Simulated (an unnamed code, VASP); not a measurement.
**MoN2: VASP beside the unnamed code**

```xyz
6
Lattice="4.5276 0.0000 0.0000 0.0000 4.0457 0.0000 0.0000 0.0000 2.7284" Properties=species:S:1:pos:R:3 pbc="T T T"
Mo    2.2638    2.0229    0.0000
Mo    0.0000    0.0000    0.0000
N     4.0173    1.5669    1.3642
N     0.5103    2.4788    1.3642
N     1.7535    0.4560    1.3642
N     2.7741    3.5898    1.3642
```

Change from the starting cell: strain +0.0562 x Voigt [1, -1, 0, 0, 0, 0], atoms carried along.

Alike in both runs: task single point; functional PBEsol; k mesh 12 × 12 × 18; occupations gaussian, width 0.15 eV; no spin polarisation.

|  | VASP | unnamed code |
| --- | --- | --- |
| version | VASP 6.6.1 | unnamed code |
| potentials or method | VASP PAW PBE potentials, release 64 (Mo_sv, N) | scalar-relativistic, plane waves, PAW |
| plane-wave cutoff (eV) | 520 | 420 |
| valence electrons in the cell | 48 | 48 |

```csv
,VASP,unnamed code,unnamed code less VASP
gap on the k mesh at the Fermi level (eV),none,none,-
pressure (GPa),5.2,4.5,-0.72
"traceless stress, the component that is largest in VASP (GPa)",32.68,32.45,-0.222
rms of the force components (eV/Å),0.246,0.258,+0.0121
```

VASP's potentials were made for PBE, not for PBEsol. Atom by atom the forces differ by 0.059 eV/Å (rms over components). A gap of «none» marks a metal or a gap that the smearing closes.

Run times:

|  | VASP | unnamed code |
| --- | --- | --- |
| wall time | not given | 36 s |
| run on | 1 core | 1 thread |
| processor | Intel Xeon 8481C | Arm Neoverse V1 |
| launch command | `mpirun -np 1 vasp_std > vasp.out` | `dft run input.yaml --threads 1 --pin off --max-ram 2560MiB --backend cpu --events-out ev --progress --plain --runs-dir out` |

Each run was timed once on a shared host, so it is rough. A time includes anything else that the run computed. The unnamed code was a development build. These times show the scale of the cost.
